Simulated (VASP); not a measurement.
Set up this calculation in VASP 6.6.1, as the native input.

| Property | Result |
| --- | --- |
| Task | single point |
| Functional | PBE |
| Dispersion | D3(BJ) |
| Potentials or basis | VASP PAW PBE potentials, release 64 (C, W_sv, H) |
| Cutoff | 520 eV |
| k mesh | 5 × 5 × 1 |
| Occupations | gaussian, width 0.1 eV |
| Spin | no spin polarisation |
| Dipole correction | yes |
| Further INCAR settings | LREAL = Auto; ALGO = Normal; EDIFF = 1e-07; NBANDS = 132 |

The structure of H3W12C13 lies in POSCAR:

```
H3W12C13
1.0
    5.6653313018      0.0000000000      0.0000000000
    0.0000000000      5.8038113749      0.0000000000
    0.0000000000      0.0000000000     25.2367580606
C W H
13 12 3
Direct
    0.2500000000      0.0000000000      0.3368102979
    0.2500000000      0.5000000000      0.3368102979
    0.7500000000      0.0000000000      0.3368102979
    0.7500000000      0.5000000000      0.3368102979
    0.2500000000      0.7500000000      0.4363921871
    0.2500000000      0.2500000000      0.4363921871
    0.7500000000      0.7500000000      0.4363921871
    0.7500000000      0.2500000000      0.4363921871
    0.2498602228      0.4998618838      0.5375789151
    0.2499996931      0.0020462543      0.5370026290
    0.7498989257      0.5006013866      0.5368159798
    0.7498645515      0.0023487344      0.5362953484
    0.2432931080      0.2521172478      0.6406413628
    0.0000000000      0.7500000000      0.3700042610
    0.0000000000      0.2500000000      0.3700042610
    0.5000000000      0.7500000000      0.3700042610
    0.5000000000      0.2500000000      0.3700042610
   -0.0000014375      0.4993298381      0.4700307675
   -0.0000645780      0.0008948416      0.4698270464
    0.4999774132      0.4992866523      0.4700787587
    0.5001262173      0.0008250100      0.4697834297
   -0.0029124011      0.2500992674      0.5687883150
    0.0000688417      0.7517446894      0.5664986261
    0.5027278520      0.2500357279      0.5686942943
    0.5000945813      0.7516049734      0.5665603698
    0.1104808343      0.3770620277      0.6559194294
    0.2352760233      0.0927945516      0.6639048944
    0.4116900890      0.3448354481      0.6514493687
```

One way to write it, as run:

INCAR

```
PREC = Accurate
ENCUT = 520
EDIFF = 1E-7
ISMEAR = 0
SIGMA = 0.1
LREAL = Auto
LASPH = T
NELM = 60
ALGO = Normal
ISIF = 2
LWAVE = F
LCHARG = F
LDIPOL = T
IDIPOL = 3
DIPOL = 0.5 0.5 0.482
GGA = PE
IVDW = 12
NBANDS = 132
KPAR = 4
```

KPOINTS

```
Automatic mesh
0
Gamma
  5 5 1
```

Potentials or basis: VASP PAW PBE potentials, release 64 (C, W_sv, H).

Launch:

```console
$ cat potpaw_PBE.64/C/POTCAR potpaw_PBE.64/W_sv/POTCAR potpaw_PBE.64/H/POTCAR > POTCAR
$ mpirun -np 4 vasp_std > vasp.out
```

It gave:

```json
{
 "Largest force": "2.489 eV/Å",
 "Band gap on the k mesh": "zero (an odd number of electrons rules out a gap without spin polarisation)",
 "Dispersion energy per atom": "-0.289 eV"
}
```

Caveat: spin-orbit coupling is left out, which moves the levels of the heavy elements; an odd number of electrons without spin polarisation forces a metal; a magnetic or distorted state may lie lower.

Wall time 19 min on 4 MPI ranks on Intel(R) Xeon(R) Platinum 8559C (Emerald Rapids) (shared host), peak memory 1.4 GiB a rank.
